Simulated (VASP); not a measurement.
# TiSi3O8 (Cmmm) in VASP: further runs

TiSi3O8 is run at these levels: PBE, r2SCAN; tasks: single point.

Everything below comes from runs of VASP 6.6.1. Logs are shortened: lines on timing, memory, paths and dates and some standing lists are left out, and cuts for length are marked.

## Step 1: The cell of the first run

It takes space group Cmmm (No. 65, orthorhombic). The conventional cell has a = 6.011 Å, b = 6.115 Å, c = 5.504 Å, α = 90.00°, β = 90.00°, γ = 90.00°. Ti (site symmetry mmm) has 6 O at 1.91 to 1.95 Å within 2.5 Å. Si (site symmetry mm2) has 6 O at 1.79 to 1.80 Å within 2.4 Å. Si (site symmetry mmm) has 6 O at 1.76 to 1.87 Å within 2.3 Å. O (site symmetry m2m) has 2 Si at 1.79 Å and 1 Ti at 1.95 Å and 1 O at 2.22 Å within 2.4 Å. Within 2.3 Å of O (site symmetry m) lie 2 Si at 1.76 to 1.80 Å and 1 Ti at 1.91 Å. O (site symmetry m2m) has 3 Si at 1.79 to 1.87 Å and 1 O at 2.38 Å within 2.4 Å.

## Step 2: Single point, PBE

INCAR reads:

```
PREC = Accurate
ENCUT = 520
EDIFF = 1E-6
ISMEAR = -1
SIGMA = 0.02
LREAL = False
LASPH = True
NELM = 100
ALGO = Normal
ISIF = 2
LWAVE = False
LCHARG = False
GGA = PE
NBANDS = 48
```

KPOINTS reads:

```
regular mesh
0
Gamma
  6 6 6
```

POSCAR reads:

```
TiSi3O8
1.0
    3.0576623209     -3.0057092196      0.0000000000
    3.0576623209      3.0057092196      0.0000000000
    0.0000000000      0.0000000000      5.5039124300
Ti Si O
1 3 8
Direct
    0.5000000000      0.5000000000      0.0000000000
    0.0000000000      0.0000000000      0.7440767508
    0.5000000000      0.5000000000      0.5000000000
    0.0000000000      0.0000000000      0.2559232492
    0.1815454003      0.1815454003      0.0000000000
    0.8184545997      0.8184545997      0.0000000000
    0.7009396438      0.2990603562      0.7320322572
    0.2990603562      0.7009396438      0.7320322572
    0.1945066089      0.1945066089      0.5000000000
    0.8054933911      0.8054933911      0.5000000000
    0.7009396438      0.2990603562      0.2679677428
    0.2990603562      0.7009396438      0.2679677428
```

Potentials or basis: VASP PAW PBE potentials, release 64 (Ti_sv, Si, O).

Launch:

```bash
$ cat potpaw_PBE.64/Ti_sv/POTCAR potpaw_PBE.64/Si/POTCAR potpaw_PBE.64/O/POTCAR > POTCAR
$ mpirun -np 1 vasp_std > vasp.out
```

OUTCAR:

```text
PREC = Accurate
   ENCUT = 520
   EDIFF = 1E-6
   ISMEAR = -1
   LREAL = False
   LASPH = True
   NELM = 100
   ISIF = 2
   GGA = PE

 ion  position               nearest neighbor table
   1  0.500  0.500  0.000-   7 1.91   8 1.91  11 1.91  12 1.91   5 1.95   6 1.95   3 2.75   3 2.75

   2  0.000  0.000  0.744-   5 1.79   6 1.79   9 1.79  10 1.79   7 1.80   8 1.80   4 2.69   4 2.82

   3  0.500  0.500  0.500-   7 1.76   8 1.76  11 1.76  12 1.76   9 1.87  10 1.87   1 2.75   1 2.75

   4  0.000  0.000  0.256-   5 1.79   6 1.79   9 1.79  10 1.79  11 1.80  12 1.80   2 2.69   2 2.82

   5  0.182  0.182  0.000-   2 1.79   4 1.79   1 1.95
   6  0.818  0.818  0.000-   2 1.79   4 1.79   1 1.95
   7  0.701  0.299  0.732-   3 1.76   2 1.80   1 1.91
   8  0.299  0.701  0.732-   3 1.76   2 1.80   1 1.91
   9  0.195  0.195  0.500-   2 1.79   4 1.79   3 1.87
  10  0.805  0.805  0.500-   2 1.79   4 1.79   3 1.87
  11  0.701  0.299  0.268-   3 1.76   4 1.80   1 1.91
  12  0.299  0.701  0.268-   3 1.76   4 1.80   1 1.91

  LATTYP: Found a base centered orthorhombic cell.
 ALAT       =     6.0114184392
 B/A-ratio  =     1.0172848062
 C/A-ratio  =     0.9155763296

  Lattice vectors:

 A1 = (  -3.0576623209,  -3.0057092196,   0.0000000000)
 A2 = (   3.0576623209,  -3.0057092196,   0.0000000000)
 A3 = (   0.0000000000,   0.0000000000,   5.5039124300)

Analysis of symmetry for initial positions (statically):
=====================================================================
 Subroutine PRICEL returns:
 Original cell was already a primitive cell.

 Routine SETGRP: Setting up the symmetry group for a
 base centered orthorhombic supercell.

 Subroutine GETGRP returns: Found  8 space group operations
 (whereof  8 operations were pure point group operations)
 out of a pool of  8 trial point group operations.

The static configuration has the point symmetry D_2h.

Analysis of symmetry for dynamics (positions and initial velocities):
=====================================================================
 Subroutine PRICEL returns:
 Original cell was already a primitive cell.

 Routine SETGRP: Setting up the symmetry group for a
 base centered orthorhombic supercell.

 Subroutine GETGRP returns: Found  8 space group operations
 (whereof  8 operations were pure point group operations)
 out of a pool of  8 trial point group operations.

The dynamic configuration has the point symmetry D_2h.

 Subroutine INISYM returns: Found  8 space group operations
 (whereof  8 operations are pure point group operations),
 and found     1 'primitive' translations

----------------------------------------------------------------------------------------

                                     Primitive cell

  volume of cell :     101.1668

  direct lattice vectors                    reciprocal lattice vectors
     3.057662321 -3.005709220  0.000000000     0.163523616 -0.166350090  0.000000000
     3.057662321  3.005709220  0.000000000     0.163523616  0.166350090  0.000000000
     0.000000000  0.000000000  5.503912430     0.000000000  0.000000000  0.181688937

  length of vectors
     4.287608515  4.287608515  5.503912430     0.233264497  0.233264497  0.181688937

  position of ions in fractional coordinates (direct lattice)
     0.500000000  0.500000000  0.000000000
     0.000000000  0.000000000  0.744076751
     0.500000000  0.500000000  0.500000000
     0.000000000  0.000000000  0.255923249
     0.181545400  0.181545400  0.000000000
     0.818454600  0.818454600  0.000000000
     0.700939644  0.299060356  0.732032257
     0.299060356  0.700939644  0.732032257
     0.194506609  0.194506609  0.500000000
     0.805493391  0.805493391  0.500000000
     0.700939644  0.299060356  0.267967743
     0.299060356  0.700939644  0.267967743

  ion indices of the primitive-cell ions
   primitive index   ion index
                 1           1
                 2           2
                 3           3
                 4           4
                 5           5
                 6           6
                 7           7
                 8           8
                 9           9
                10          10
                11          11
                12          12

----------------------------------------------------------------------------------------

 KPOINTS: regular mesh

Automatic generation of k-mesh.
 Grid dimensions read from file:
 generate k-points for:    6    6    6

 Generating k-lattice:

  Cartesian coordinates                     Fractional coordinates (reciprocal lattice)
     0.027253936 -0.027725015  0.000000000     0.166666667  0.000000000  0.000000000
     0.027253936  0.027725015  0.000000000     0.000000000  0.166666667  0.000000000
     0.000000000  0.000000000  0.030281490     0.000000000  0.000000000  0.166666667

  Length of vectors
     0.038877416  0.038877416  0.030281490

  Shift w.r.t. Gamma in fractional coordinates (k-lattice)
     0.000000000  0.000000000  0.000000000

 Subroutine IBZKPT returns following result:
 ===========================================

 Found     52 irreducible k-points:

 Following reciprocal coordinates:
            Coordinates               Weight
  0.000000  0.000000  0.000000      1.000000
  0.166667  0.000000  0.000000      4.000000
  0.333333  0.000000  0.000000      4.000000
  0.500000  0.000000  0.000000      2.000000
  0.166667  0.166667  0.000000      2.000000
  0.333333  0.166667  0.000000      4.000000
[... 16 lines left out ...]
  0.333333  0.333333  0.166667      4.000000
  0.500000  0.333333  0.166667      8.000000
 [... further k-points ...]
   k-points           NKPTS =     52   k-points in BZ     NKDIM =     52   number of bands    NBANDS=     48
   number of dos      NEDOS =    301   number of ions     NIONS =     12
   total plane-waves  NPLWV =  43008
   dimension x,y,z NGX =    32 NGY =   32 NGZ =   42
   dimension x,y,z NGXF=    64 NGYF=   64 NGZF=   84
   ions per type =               1   3   8
   NGX,Y,Z   is equivalent  to a cutoff of  12.41, 12.41, 12.69 a.u.
   NGXF,Y,Z  is equivalent  to a cutoff of  24.82, 24.82, 25.37 a.u.
 SYSTEM =  unknown system
   PREC   = accura    normal or accurate (medium, high low for compatibility)
   ISTART =      0    job   : 0-new  1-cont  2-samecut
   ICHARG =      2    charge: 1-file 2-atom 10-const
   ISPIN  =      1    spin polarized calculation?
   LNONCOLLINEAR =      F non collinear calculations
   LSORBIT =      F    spin-orbit coupling
   LASPH  =      T    aspherical Exc in radial PAW
   ENCUT  =  520.0 eV  38.22 Ry    6.18 a.u.   7.97  7.97 10.23*2*pi/ulx,y,z
   NELM   =    100;   NELMIN=  2; NELMDL= -5     # of ELM steps
   EDIFF  = 0.1E-05   stopping-criterion for ELM
   LREAL  =      F    real-space projection
   EDIFFG = 0.1E-04   stopping-criterion for IOM
   NSW    =      0    number of steps for IOM
   IBRION =     -1    ionic relax: 0-MD 1-quasi-New 2-CG
   NFREE  =      0    steps in history (QN), initial steepest desc. (CG)
   ISIF   =      2    stress and relaxation
   ISYM   =      2    0-nonsym 1-usesym 2-fastsym
   POTIM  = 0.5000    time-step for ionic-motion
   TEBEG  =    0.0;   TEEND  =   0.0 temperature during run
   PSTRESS=    0.0 pullay stress
   NELECT =      72.0000    total number of electrons
   NUPDOWN=      -1.0000    fix difference up-down
   EMIN   =  10.00;   EMAX   =-10.00  energy-range for DOS
   EFERMI =   0.00;   METHOD = LEGACY
   ISMEAR =    -1;   SIGMA  =   0.02  broadening in eV -4-tet -1-fermi 0-gaus
   EFERMI_NEDOS =   21; number of points for ismear=-14 and -15
   IALGO  =     38    algorithm
   IMIX   =      4    mixing-type and parameters
     AMIX     =   0.40;   BMIX     =  1.00
     AMIX_MAG =   1.60;   BMIX_MAG =  1.00
  volume/ion in A,a.u.               =       8.43        56.89
  Fermi-wavevector in a.u.,A,eV,Ry     =   1.461637  2.762094 29.067270  2.136384
  Thomas-Fermi vector in A             =   2.577945
   LORBIT       =      0    0 simple, 1 ext, 2 COOP (PROOUT), +10 PAW based schemes
   GGA     = PE    functional components
   LHFCALC =     F    Hartree Fock is set to
   AEXX    =    0.0000 exact exchange contribution
   IVDW    =     0    specifies the selected vdW correction
   LEPSILON=     F    determine dielectric tensor
   LRPA    =     F    only Hartree local field effects (RPA)
 non-spin polarized calculation
  energy-cutoff  :      520.00
  volume of cell :      101.17
 maximum number of plane-waves:      2748
   NGX = 15   NGY = 15   NGZ = 21

 number of electron      72.0000004 magnetization

 Free energy of the ion-electron system (eV)
  ---------------------------------------------------
  ext. energy  EPLUGINS =         0.00000000
  ---------------------------------------------------
  free energy    TOTEN  =       -95.45552723 eV

  energy without entropy =      -95.45552723  energy(sigma->0) =      -95.45552723

 E-fermi :   7.7663     XC(G=0): -12.0232

 val. band max:        7.2689676550   @ k =   0.0000   0.0000   0.0000
 cond. band min:       9.0302363963   @ k =   0.0000   0.0000   0.0000
 fundamental gap:      1.7612687413
 Fermi energy:         7.7662885080

 k-point     1 :       0.0000    0.0000    0.0000
  band No.  band energies     occupation
      1     -49.9972      2.00000
      2     -26.4802      2.00000
      3     -26.3097      2.00000
      4     -26.1479      2.00000
      5     -14.2559      2.00000
      6     -12.0567      2.00000
[... 40 lines left out ...]
     47      18.0718      0.00000
     48      18.9555      0.00000

 k-point     2 :       0.1667    0.0000    0.0000
  band No.  band energies     occupation
      1     -49.9972      2.00000
      2     -26.4799      2.00000
      3     -26.3105      2.00000
      4     -26.1490      2.00000
      5     -14.1251      2.00000
      6     -12.0428      2.00000
[... 40 lines left out ...]
     47      18.2523      0.00000
     48      18.6936      0.00000

 k-point     3 :       0.3333    0.0000    0.0000
  band No.  band energies     occupation
      1     -49.9971      2.00000
      2     -26.4794      2.00000
      3     -26.3121      2.00000
      4     -26.1512      2.00000
      5     -13.7529      2.00000
      6     -12.4001      2.00000
[... 40 lines left out ...]
     47      17.4500      0.00000
     48      17.8075      0.00000

 k-point     4 :       0.5000    0.0000    0.0000
  band No.  band energies     occupation
      1     -49.9970      2.00000
      2     -26.4791      2.00000
      3     -26.3130      2.00000
      4     -26.1522      2.00000
      5     -13.3366      2.00000
      6     -12.9189      2.00000
[... 958 lines left out ...]
     47      17.6145      0.00000
     48      19.0845      0.00000

 k-point    23 :       0.3333    0.3333    0.1667
  band No.  band energies     occupation
      1     -49.9969      2.00000
      2     -26.4792      2.00000
      3     -26.3138      2.00000
      4     -26.1541      2.00000
      5     -13.3827      2.00000
      6     -12.1253      2.00000
[... 40 lines left out ...]
     47      18.4643      0.00000
     48      18.8201      0.00000

 k-point    24 :       0.5000    0.3333    0.1667
  band No.  band energies     occupation
      1     -49.9969      2.00000
      2     -26.4789      2.00000
      3     -26.3146      2.00000
      4     -26.1546      2.00000
      5     -13.1334      2.00000
      6     -12.4721      2.00000
[... 40 lines left out ...]
     47      18.3042      0.00000
     48      18.5690      0.00000

 [... further k-points ...]
[... 5 lines left out ...]
  --------------------------------------------------------------------------------------
  -------------------------------------------------------------------------------------
  Total        5.0176742      5.3377588      5.9402364      0.0000000      0.0000000      0.0000000
  in kB       79.4648458     84.5340217     94.0754526      0.0000000      0.0000000      0.0000000
  external PRESSURE =      86.0247734 kB  Pullay stress =       0.0000000 kB

 VOLUME and BASIS-vectors are now :
 -----------------------------------------------------------------------------
  energy-cutoff  :      520.00
  volume of cell :      101.17
      direct lattice vectors                 reciprocal lattice vectors
     3.057662321 -3.005709220  0.000000000     0.163523616 -0.166350090  0.000000000
     3.057662321  3.005709220  0.000000000     0.163523616  0.166350090  0.000000000
     0.000000000  0.000000000  5.503912430     0.000000000  0.000000000  0.181688937

 POSITION                                       TOTAL-FORCE (eV/Angst)
 -----------------------------------------------------------------------------------
      3.05766      0.00000      0.00000        -0.000000      0.000000      0.000000
      0.00000      0.00000      4.09533        -0.000000      0.000000      0.053746
      3.05766      0.00000      2.75196         0.000000      0.000000      0.000000
      0.00000      0.00000      1.40858         0.000000      0.000000     -0.053746
      1.11021      0.00000      0.00000         0.121796      0.000000      0.000000
      5.00512      0.00000      0.00000        -0.121796      0.000000      0.000000
      3.05766     -1.20793      4.02904         0.000000     -0.051919      0.043871
      3.05766      1.20793      4.02904         0.000000      0.051919      0.043871
      1.18947      0.00000      2.75196         0.136149      0.000000     -0.000000
      4.92585      0.00000      2.75196        -0.136149      0.000000      0.000000
      3.05766     -1.20793      1.47487         0.000000     -0.051919     -0.043871
      3.05766      1.20793      1.47487         0.000000      0.051919     -0.043871
 -----------------------------------------------------------------------------------
    total drift:                                0.000000      0.000000     -0.000000

  FREE ENERGIE OF THE ION-ELECTRON SYSTEM (eV)
  ---------------------------------------------------
  free  energy   TOTEN  =       -95.4555272340 eV

  energy  without entropy=      -95.4555272340  energy(sigma->0) =      -95.45552723
```

Wall time 4.1 min (1 thread of Intel Xeon 8259CL, shared host); peak memory 0.33 GiB.

Results:

```yaml
Free_energy: -95.4555 eV
Pressure: 8.6 GPa
Largest_force: 0.136 eV/Å
Band_gap_on_the_k_mesh: 1.76 eV
```

Forces on the atoms (eV/Å):
```
Ti   0.000  0.000  0.000
Si   0.000  0.000  0.054
Si   0.000  0.000  0.000
Si   0.000  0.000 -0.054
O    0.122  0.000  0.000
O   -0.122  0.000  0.000
O    0.000 -0.052  0.044
O    0.000  0.052  0.044
O    0.136  0.000  0.000
O   -0.136  0.000  0.000
O    0.000 -0.052 -0.044
O    0.000  0.052 -0.044
```

Stress tensor (GPa, compression positive):
```
7.95 0.00 0.00
0.00 8.45 0.00
0.00 0.00 9.41
```

Levels at points of the mesh, in eV from the valence-band top:
```tsv
k point	band 33	band 34	band 35	band 36	band 37	band 38	band 39	band 40
(0.00, 0.00, 0.00)	-1.61	-0.76	-0.69	0.00	1.76	2.98	3.02	5.01
(0.50, 0.00, 0.00)	-1.68	-1.52	-1.11	-0.87	1.98	2.59	2.63	5.94
(0.50, 0.50, 0.00)	-1.79	-1.63	-1.32	-1.01	1.79	2.65	2.81	4.94
(0.00, 0.00, 0.50)	-1.33	-1.16	-0.98	-0.47	2.17	2.88	2.97	5.15
(0.50, 0.00, 0.50)	-1.46	-1.36	-1.29	-0.89	2.28	2.62	2.76	5.40
(0.50, 0.50, 0.50)	-1.82	-1.53	-1.46	-1.37	2.34	2.44	2.94	5.09
```

Caveat: the cell stands under pressure.

## Step 3: Single point, r2SCAN

POSCAR is that of step 2.

INCAR.step1 reads:

```
ALGO = Normal ; EDIFF = 1E-4
ENCUT = 520 ; GGA = PE
ISMEAR = 0 ; LASPH = T
LCHARG = F ; LREAL = F
LWAVE = T ; NBANDS = 48
NELM = 100 ; PREC = Accurate
SIGMA = 0.01
```

INCAR.step2 reads:

```
ALGO = Normal ; EDIFF = 1E-7
ENCUT = 520 ; ISIF = 2
ISMEAR = 0 ; ISTART = 1
LASPH = T ; LCHARG = F
LMIXTAU = T ; LREAL = F
LWAVE = F ; METAGGA = R2SCAN
NBANDS = 48 ; NELM = 100
PREC = Accurate ; SIGMA = 0.01
```

KPOINTS reads:

```
k-points
0
Gamma
  6 6 6
```

Potentials or basis: VASP PAW PBE potentials, release 64 (Ti_sv, Si, O).

Launch:

```bash
$ cat potpaw_PBE.64/Ti_sv/POTCAR potpaw_PBE.64/Si/POTCAR potpaw_PBE.64/O/POTCAR > POTCAR
$ cp INCAR.step1 INCAR
$ mpirun -np 1 vasp_std > vasp.out
$ cp INCAR.step2 INCAR
$ mpirun -np 1 vasp_std > vasp.out
```

Run time: 13 min. Hardware: 1 thread of Intel Xeon 8259CL, shared host; peak memory 0.35 GiB.

The run converged. Its results:

```
Free energy            : -122.2206 eV
Pressure               : 0.7 GPa
Largest force          : 0.065 eV/Å
Band gap on the k mesh : 2.25 eV
```

Forces on the atoms (eV/Å):
```
Ti   0.000  0.000  0.000
Si   0.000  0.000  0.005
Si   0.000  0.000  0.000
Si   0.000  0.000 -0.005
O   -0.041  0.000  0.000
O    0.041  0.000  0.000
O    0.000 -0.053 -0.036
O    0.000  0.053 -0.036
O    0.022  0.000  0.000
O   -0.022  0.000  0.000
O    0.000 -0.053  0.036
O    0.000  0.053  0.036
```

Stress tensor (GPa, compression positive):
```
0.36 0.00 0.00
0.00 0.44 0.00
0.00 0.00 1.21
```

Levels at points of the mesh, in eV from the valence-band top:
| k point | band 32 | band 33 | band 34 | band 35 | band 36 | band 37 | band 38 | band 39 | band 40 | band 41 |
| --- | --- | --- | --- | --- | --- | --- | --- | --- | --- | --- |
| (0.00, 0.00, 0.00) | -2.19 | -1.64 | -0.78 | -0.70 | 0.00 | 2.25 | 3.38 | 3.43 | 5.47 | 6.12 |
| (0.50, 0.00, 0.00) | -2.14 | -1.72 | -1.59 | -1.12 | -0.88 | 2.46 | 3.02 | 3.05 | 6.35 | 6.39 |
| (0.50, 0.50, 0.00) | -1.90 | -1.84 | -1.68 | -1.37 | -1.04 | 2.29 | 3.08 | 3.22 | 5.38 | 6.33 |
| (0.00, 0.00, 0.50) | -1.59 | -1.35 | -1.19 | -1.01 | -0.49 | 2.65 | 3.30 | 3.39 | 5.56 | 5.82 |
| (0.50, 0.00, 0.50) | -1.84 | -1.50 | -1.36 | -1.33 | -0.91 | 2.75 | 3.04 | 3.18 | 5.80 | 6.51 |
| (0.50, 0.50, 0.50) | -1.88 | -1.88 | -1.57 | -1.51 | -1.41 | 2.82 | 2.88 | 3.34 | 5.52 | 5.97 |

Caveat: the PAW data sets were made with another functional, which shifts forces and pressure a little. A k mesh can miss the band edges.
